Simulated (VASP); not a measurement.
# BiB (zincblende type) (F-43m) in VASP: further runs, part 2 of 2

VASP 6.6.1.

### Step 3. Single point, PBE

This run uses another cell than the first one, of 9.89 Å³/atom.

File INCAR:

```
SYSTEM = BiB
PREC = Accurate
ENCUT = 520
EDIFF = 1E-6
ISMEAR = -1
SIGMA = 0.1
LREAL = .False.
LASPH = .True.
NELM = 100
ALGO = Normal
ISIF = 2
LWAVE = .False.
LCHARG = .False.
GGA = PE
NBANDS = 16
```

File KPOINTS:

```
regular mesh
0
Gamma
  15 15 15
  0 0 0
```

File POSCAR:

```
BiB
1.0
    0.0000000000      2.1464149515      2.1464149515
    2.1464149515      0.0000000000      2.1464149515
    2.1464149515      2.1464149515      0.0000000000
B Bi
1 1
Direct
    0.0000000000      0.0000000000      0.0000000000
    0.2500000000      0.2500000000      0.2500000000
```

Potentials or basis: VASP PAW PBE potentials, release 64 (B, Bi_d).

Run with:

```sh
cat potpaw_PBE.64/B/POTCAR potpaw_PBE.64/Bi_d/POTCAR > POTCAR
mpirun -np 1 vasp_std > vasp.out
```

OUTCAR:

```text
SYSTEM = BiB
   PREC = Accurate
   ENCUT = 520
   EDIFF = 1E-6
   ISMEAR = -1
   LREAL = .False.
   LASPH = .True.
   NELM = 100
   ISIF = 2
   GGA = PE

 ion  position               nearest neighbor table
   1  0.000  0.000  0.000-   2 1.86   2 1.86   2 1.86   2 1.86
   2  0.250  0.250  0.250-   1 1.86   1 1.86   1 1.86   1 1.86

  LATTYP: Found a face centered cubic cell.
 ALAT       =     4.2928299030

  Lattice vectors:

 A1 = (   0.0000000000,   2.1464149515,   2.1464149515)
 A2 = (   2.1464149515,   0.0000000000,   2.1464149515)
 A3 = (   2.1464149515,   2.1464149515,   0.0000000000)

Analysis of symmetry for initial positions (statically):
=====================================================================
 Subroutine PRICEL returns:
 Original cell was already a primitive cell.

 Routine SETGRP: Setting up the symmetry group for a
 face centered cubic supercell.

 Subroutine GETGRP returns: Found 24 space group operations
 (whereof 24 operations were pure point group operations)
 out of a pool of 48 trial point group operations.

The static configuration has the point symmetry T_d .

Analysis of symmetry for dynamics (positions and initial velocities):
=====================================================================
 Subroutine PRICEL returns:
 Original cell was already a primitive cell.

 Routine SETGRP: Setting up the symmetry group for a
 face centered cubic supercell.

 Subroutine GETGRP returns: Found 24 space group operations
 (whereof 24 operations were pure point group operations)
 out of a pool of 48 trial point group operations.

The dynamic configuration has the point symmetry T_d .

 Subroutine INISYM returns: Found 24 space group operations
 (whereof 24 operations are pure point group operations),
 and found     1 'primitive' translations

[... 111 lines left out ...]
   IALGO  =     38    algorithm
   IMIX   =      4    mixing-type and parameters
     AMIX     =   0.40;   BMIX     =  1.00
     AMIX_MAG =   1.60;   BMIX_MAG =  1.00
  volume/ion in A,a.u.               =       9.89        66.73
  Fermi-wavevector in a.u.,A,eV,Ry     =   1.586507  2.998063 34.245923  2.517004
  Thomas-Fermi vector in A             =   2.685808
   LORBIT       =      0    0 simple, 1 ext, 2 COOP (PROOUT), +10 PAW based schemes
   GGA     = PE    functional components
   LHFCALC =     F    Hartree Fock is set to
   AEXX    =    0.0000 exact exchange contribution
   IVDW    =     0    specifies the selected vdW correction
   LEPSILON=     F    determine dielectric tensor
   LRPA    =     F    only Hartree local field effects (RPA)
 non-spin polarized calculation
  energy-cutoff  :      520.00
  volume of cell :       19.78
 maximum number of plane-waves:       547
   NGX = 11   NGY = 11   NGZ = 11

 number of electron      18.0000004 magnetization

 Free energy of the ion-electron system (eV)
  ---------------------------------------------------
  ext. energy  EPLUGINS =         0.00000000
  ---------------------------------------------------
  free energy    TOTEN  =         1.32371666 eV

  energy without entropy =        1.32432854  energy(sigma->0) =        1.32402260

 E-fermi :  20.3222     XC(G=0): -13.8860

 val. band max:       20.1611646711   @ k =   0.0000   0.0000   0.0000
 cond. band min:      20.6135445550   @ k =   0.4000   0.4000   0.0000
 fundamental gap:      0.4523798839
 Fermi energy:        20.3222489779

 k-point     1 :       0.0000    0.0000    0.0000
  band No.  band energies     occupation
      1      -6.7872      2.00000
      2      -6.7872      2.00000
      3      -6.7872      2.00000
      4      -5.9289      2.00000
      5      -5.9289      2.00000
      6      -2.8980      2.00000
[... 433 lines left out ...]
      3      -6.5708      2.00000
      4      -6.0631      2.00000
      5      -5.8484      2.00000
      6      -1.8238      2.00000
[... 8 lines left out ...]
     15      33.4140      0.00000
     16      33.5639      0.00000

 [... further k-points ...]

------------------------ aborting loop because EDIFF is reached ----------------------------------------

  FORCE on cell =-STRESS in cart. coord.  units (eV):
  Direction    XX          YY          ZZ          XY          YZ          ZX
  --------------------------------------------------------------------------------------
  -------------------------------------------------------------------------------------
  Total       35.5632329     35.5632329     35.5632329      0.0000000     -0.0000000      0.0000000
  in kB     2880.9834630   2880.9834630   2880.9834630      0.0000000     -0.0000000      0.0000000
  external PRESSURE =    2880.9834630 kB  Pullay stress =       0.0000000 kB

 VOLUME and BASIS-vectors are now :
 -----------------------------------------------------------------------------
  energy-cutoff  :      520.00
  volume of cell :       19.78
      direct lattice vectors                 reciprocal lattice vectors
     0.000000000  2.146414952  2.146414952    -0.232946570  0.232946570  0.232946570
     2.146414952  0.000000000  2.146414952     0.232946570 -0.232946570  0.232946570
     2.146414952  2.146414952  0.000000000     0.232946570  0.232946570 -0.232946570

 POSITION                                       TOTAL-FORCE (eV/Angst)
 -----------------------------------------------------------------------------------
      0.00000      0.00000      0.00000         0.000000      0.000000      0.000000
      1.07321      1.07321      1.07321        -0.000000     -0.000000     -0.000000
 -----------------------------------------------------------------------------------
    total drift:                                0.000002      0.000002      0.000001

  FREE ENERGIE OF THE ION-ELECTRON SYSTEM (eV)
  ---------------------------------------------------
  free  energy   TOTEN  =         1.3237166638 eV

  energy  without entropy=        1.3243285430  energy(sigma->0) =        1.32402260
```

stdout:

```text
POSCAR found type information on POSCAR B Bi
 POSCAR found :  2 types and       2 ions
 scaLAPACK will be used
 LDA part: xc-table for (Slater+PW92), standard interpolation
 POSCAR, INCAR and KPOINTS ok, starting setup
 FFT: planning ... GRIDC
 FFT: planning ... GRID_SOFT
 FFT: planning ... GRID
 WAVECAR not read
 entering main loop
```

Wall time 15 s (1 thread of Intel Xeon 8481C, shared host); peak memory 0.17 GiB.

What came out:

```
Free energy            : 1.3237 eV
Pressure               : 288.1 GPa
Band gap on the k mesh : 0.45 eV (least direct gap 2.59 eV)
```

Caveat: the cell stands under pressure; spin-orbit coupling is left out, which moves the levels of the heavy elements; an odd mesh through Γ misses points on the zone boundary, where band edges can lie.
